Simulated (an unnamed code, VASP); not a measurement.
## One calculation of CO2, two programs

The input POSCAR:

```
CO2
1.0
    5.2741702714      0.0000000000      0.0000000000
    0.0000000000      5.2741702714      0.0000000000
    0.0000000000      0.0000000000      5.2741702714
C O
4 8
Direct
    0.0000000000      0.0000000000      0.0000000000
    0.5000000000      0.0000000000      0.5000000000
    0.5000000000      0.5000000000      0.0000000000
    0.0000000000      0.5000000000      0.5000000000
    0.1255656806      0.1255656806      0.1255656806
    0.3744343194      0.8744343194      0.6255656806
    0.6255656806      0.3744343194      0.8744343194
    0.8744343194      0.6255656806      0.3744343194
    0.8744343194      0.8744343194      0.8744343194
    0.6255656806      0.1255656806      0.3744343194
    0.3744343194      0.6255656806      0.1255656806
    0.1255656806      0.3744343194      0.6255656806
```

INCAR.step1

```
SYSTEM = CO2
  ALGO = Normal
  EDIFF = 1E-5
  EDIFFG = -0.01
  ENCUT = 580
  GGA = PE
  GGA_COMPAT = .FALSE.
  IBRION = 2
  ISMEAR = 0
  KPAR = 4
  LASPH = .TRUE.
  LCHARG = .FALSE.
  LREAL = .FALSE.
  LWAVE = .TRUE.
  NELM = 120
  NELMIN = 4
  NSW = 100
  PREC = Accurate
  SIGMA = 0.02
```

File INCAR.step2:

```
SYSTEM = CO2
  ALGO = Normal
  BPARAM = 11.95
  CPARAM = 0.0093
  EDIFF = 1E-7
  EDIFFG = -0.01
  ENCUT = 580
  GGA_COMPAT = .FALSE.
  IBRION = 2
  ISIF = 2
  ISMEAR = 0
  ISTART = 1
  IVDW_NL = 2
  KPAR = 4
  LASPH = .TRUE.
  LCHARG = .FALSE.
  LMIXTAU = .TRUE.
  LREAL = .FALSE.
  LUSE_VDW = .TRUE.
  LWAVE = .FALSE.
  METAGGA = R2SCAN
  NELM = 120
  NELMIN = 4
  NSW = 50
  PREC = Accurate
  SIGMA = 0.02
```

The input KPOINTS:

```
k-points
0
G
  4 4 4
  0 0 0
```

Input for the unnamed code:

```yaml
crystal:
  lattice:
    - [5.2741702714, 0.0, 0.0]
    - [0.0, 5.2741702714, 0.0]
    - [0.0, 0.0, 5.2741702714]
  atoms:
    - { symbol: C, position: [0.0, 0.0, 0.0] }
    - { symbol: C, position: [0.5, 0.0, 0.5] }
    - { symbol: C, position: [0.5, 0.5, 0.0] }
    - { symbol: C, position: [0.0, 0.5, 0.5] }
    - { symbol: O, position: [0.1255656806, 0.1255656806, 0.1255656806] }
    - { symbol: O, position: [0.3744343194, 0.8744343194, 0.6255656806] }
    - { symbol: O, position: [0.6255656806, 0.3744343194, 0.8744343194] }
    - { symbol: O, position: [0.8744343194, 0.6255656806, 0.3744343194] }
    - { symbol: O, position: [0.8744343194, 0.8744343194, 0.8744343194] }
    - { symbol: O, position: [0.6255656806, 0.1255656806, 0.3744343194] }
    - { symbol: O, position: [0.3744343194, 0.6255656806, 0.1255656806] }
    - { symbol: O, position: [0.1255656806, 0.3744343194, 0.6255656806] }
basis:
  ecutwfc: 500
kpoints:
  mp_grid: { grid: [4, 4, 4] }
hamiltonian:
  xc: r2scan
  dispersion: rvv10
  pseudopotentials: { kind: paw }
scf:
  occupations: { method: gaussian, width: 0.02 }
output:
  forces: true
  stress: true
  eigenvalues: true
relax:
  adjacent_minimum: "off"
  f_tol: 0.01
  max_steps: 30
```

Alike in both runs: task relaxation of the atoms; functional r2SCAN; dispersion rVV10; k mesh 4 × 4 × 4; occupations gaussian, width 0.02 eV; no spin polarisation.

|  | VASP | unnamed code |
| --- | --- | --- |
| version | VASP 6.6.1 | unnamed code |
| potentials or method | VASP PAW PBE potentials, release 64 (C, O) | scalar-relativistic, plane waves, PAW |
| plane-wave cutoff (eV) | 580 | 500 |
| valence electrons in the cell | 64 | 64 |

|  | VASP | unnamed code | unnamed code less VASP |
| --- | --- | --- | --- |
| gap on the k mesh at the Fermi level, each at its own relaxed structure (eV) | 7.55 | 7.66 | +0.108 |

VASP's potentials were made for PBE, not for r2SCAN. The unnamed code's warnings: stress scf threshold loose.

Cost of the runs:

|  | unnamed code | VASP |
| --- | --- | --- |
| wall time | 7.5 s | not given |
| run on | 8 threads | 4 cores (one MPI rank each) |
| processor | Arm Neoverse V1 | Intel Xeon Platinum 8259CL (Skylake/Cascade Lake) |
| launch command | `dft run input.yaml --threads 8 --pin off --max-ram 20480MiB --backend cpu --events-out ev --progress --plain --runs-dir out` | `mpirun -np 4 vasp_std > vasp.out` |

Each time is that of a single run on a host shared with other jobs, which can slow it. The unnamed code's time covers its whole relaxation, of 4 steps. The unnamed code was a development build.
